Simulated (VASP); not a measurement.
Wanted: the native input for a VASP 6.6.1 run.

| Quantity | Value |
| --- | --- |
| Task | G0W0 quasiparticle levels |
| Functional | PBE |
| Potentials or basis | VASP PAW PBE potentials, release 64 (Na_sv_GW, F_GW) |
| Cutoff | 500 eV |
| k mesh | 6 × 6 × 6 |
| Occupations | gaussian, width 0.01 eV |
| Spin | no spin polarisation |
| Dipole correction | no |
| GW scheme | G0W0 |
| GW iterations | 1 |
| Cutoff of the response function | 150 |
| Frequency points | 48 |
| Empty bands | 135 |
| Further INCAR settings | ALGO = EVGW0; EDIFF = 1e-08; NBANDS = 143 |

NaF:

```
Na F
1.0
     0.00000    2.53126    2.53126
     2.53126    0.00000    2.53126
     2.53126    2.53126    0.00000
Na F
1 1
Cartesian
  0.0000 0.0000 0.0000
  1.2656 1.2656 1.2656
```

These files were run (other wordings do the same):

POSCAR

```
NaF
1.0
    0.0000000000      2.5312613597      2.5312613597
    2.5312613597      0.0000000000      2.5312613597
    2.5312613597      2.5312613597      0.0000000000
Na F
1 1
Direct
    0.0000000000      0.0000000000      0.0000000000
    0.2500000000      0.2500000000      0.2500000000
```

INCAR.step1

```
ALGO = Normal ; EDIFF = 1E-8
ENCUT = 500 ; GGA = PE
ISMEAR = 0 ; LASPH = T
LCHARG = F ; LREAL = F
LWAVE = T ; NELM = 100
PREC = Accurate ; SIGMA = 0.01
```

INCAR.step2

```
ALGO = Exact ; EDIFF = 1E-8
ENCUT = 500 ; GGA = PE
ISMEAR = 0 ; ISTART = 1
LASPH = T ; LCHARG = F
LOPTICS = T ; LREAL = F
LWAVE = T ; NBANDS = 143
NELM = 1 ; PREC = Accurate
SIGMA = 0.01
```

INCAR.step3

```
ALGO = EVGW0 ; EDIFF = 1E-8
ENCUT = 500 ; ENCUTGW = 150.0
GGA = PE ; ISMEAR = 0
ISTART = 1 ; LASPH = T
LCHARG = F ; LREAL = F
LWAVE = F ; NBANDS = 143
NBANDSGW = 16 ; NELMGW = 1
NOMEGA = 48 ; PREC = Accurate
PRECFOCK = Fast ; SIGMA = 0.01
```

KPOINTS

```
k-points
0
Gamma
  6 6 6
```

Potentials or basis: VASP PAW PBE potentials, release 64 (Na_sv_GW, F_GW).

Command:

```sh
$ cat potpaw_PBE.64/Na_sv_GW/POTCAR potpaw_PBE.64/F_GW/POTCAR > POTCAR
$ cp INCAR.step1 INCAR
$ mpirun -np 1 vasp_std > vasp.out
$ cp INCAR.step2 INCAR
$ mpirun -np 1 vasp_std > vasp.out
$ cp INCAR.step3 INCAR
$ mpirun -np 1 vasp_std > vasp.out
```

It gave:

```yaml
Band_gap_on_the_k_mesh_mean-field_level: 5.63 eV, direct
Quasiparticle_gap: 9.83 eV
Least_direct_quasiparticle_gap: 9.83 eV
```

Caveat: bands, screening cutoff and mesh are small and nothing is extrapolated, so the quasiparticle values aren't converged.

Run time: 21 min on 1 thread of AMD EPYC 7R13, with other jobs on the host, peak memory 0.7 GiB.
